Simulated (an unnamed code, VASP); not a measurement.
CuRuC4N4: VASP beside the unnamed code

```
Cu Ru C N
1.0
     5.82792    0.00000    0.00000
     0.00000    5.82792    0.00000
     0.00000    0.00000    5.82792
Cu Ru C N
1 1 4 4
Direct
  0.50000 0.50000 0.50000
  0.00000 0.00000 0.00000
  0.19236 0.19236 0.19236
  0.19236 0.80764 0.80764
  0.80764 0.19236 0.80764
  0.80764 0.80764 0.19236
  0.30906 0.30906 0.30906
  0.30906 0.69094 0.69094
  0.69094 0.30906 0.69094
  0.69094 0.69094 0.30906
```

Alike in both runs: functional PBE; k mesh 4 × 4 × 4; occupations gaussian, width 0.1 eV; collinear spin.

The unnamed code relaxed the structure, and its values are those at the end. VASP's run is a single point on that final structure, the one shown.

|  | VASP | unnamed code |
| --- | --- | --- |
| version | VASP 6.6.1 | unnamed code |
| potentials or method | VASP PAW PBE potentials, release 64 (Cu_sv_GW, Ru_sv, C, N) | scalar-relativistic, plane waves, PAW |
| plane-wave cutoff (eV) | 820 | 420 |
| valence electrons in the cell | 71 | 71 |

The unnamed code gave:

```
gap on the k mesh at the Fermi level (eV)                     : none
pressure (GPa)                                                : 0.0
rms of the force components (eV/Å)                            : 0.022
net moment per atom (μB)                                      : 0.10
size of the moment on the site where the two differ most (μB) : 0.33
```

Q: What did VASP give for the same quantities?

A: gap on the k mesh at the Fermi level (eV): none; pressure (GPa): 0.2; rms of the force components (eV/Å): 0.160; net moment per atom (μB): 0.10; size of the moment on the site where the two differ most (μB): 0.45.

Site moments also hang on the region over which each program counts them. A gap of «none» marks a metal or a gap that the smearing closes. One of these differences is far larger than is usual between the two programs; its cause wasn't traced. With one functional, cell and mesh, what is left measures potentials, basis and numerics. The unnamed code's warnings: seeded moment not kept.

Time and hardware:

|  | VASP | unnamed code |
| --- | --- | --- |
| wall time | not given | 90 s |
| run on | 1 core | 1 thread |
| processor | Intel Xeon 6975P-C (Granite Rapids) | Arm Neoverse V2 |
| launch command | `mpirun -np 1 vasp_std > vasp.out` | `dft run input.yaml --threads 1 --pin off --max-ram 2560MiB --backend cpu --events-out ev --progress --plain --runs-dir out` |

Each run was timed once on a shared host, so it is rough. The unnamed code's time covers its whole relaxation, of 4 steps. The unnamed code was a development build.
